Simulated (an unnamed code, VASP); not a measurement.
**Two plane-wave programs on K3TeH**

```
K Te H
1.0
     5.38882    0.00000    0.00000
     0.00000    5.38882    0.00000
     0.00000    0.00000    5.38882
K Te H
3 1 1
Direct
  0.00000 0.50000 0.50000
  0.50000 0.00000 0.50000
  0.50000 0.50000 0.00000
  0.00000 0.00000 0.00000
  0.50000 0.50000 0.50000
```

Change from the starting cell: species swapped into the TmBPd3 type (Pm-3m, No. 221).

Alike in both runs: task relaxation of cell and atoms; functional PBE; k mesh 4 × 4 × 4; occupations gaussian, width 0.02 eV; no spin polarisation.

|  | VASP | unnamed code |
| --- | --- | --- |
| version | VASP 6.6.1 | unnamed code |
| potentials or method | VASP PAW PBE potentials, release 64 (K_sv, Te, H) | scalar-relativistic, plane waves, PAW |
| plane-wave cutoff (eV) | 600 | 420 |
| valence electrons in the cell | 34 | 44 |

```csv
,VASP,unnamed code,unnamed code less VASP
"gap on the k mesh at the Fermi level, each at its own relaxed structure (eV)",2.98,2.99,+0.005
relaxed volume (Å³/atom),31.35,31.30,-0.051
relaxed length of the cell vector where the two differ most in proportion (Å),5.392,5.389,-0.0030
```

VASP's potentials hold 34 valence electrons a cell and the unnamed code's 44, so a difference there can come from the potentials and not from the codes.

Spin-orbit coupling is off throughout.

Cost of the runs:

|  | VASP | unnamed code |
| --- | --- | --- |
| wall time | not given | 6.4 s |
| run on | 1 core | 1 thread |
| processor | Intel Xeon Platinum 8488C (Sapphire Rapids) | Arm Neoverse V1 |
| launch command | `mpirun -np 1 vasp_std > vasp.out` | `dft run input.yaml --threads 1 --pin off --max-ram 2560MiB --backend cpu --events-out ev --progress --plain --runs-dir out` |

Each run was timed once on a host shared with other jobs, which can slow it. The unnamed code's time covers its whole relaxation, of 2 steps. The unnamed code was a development build.
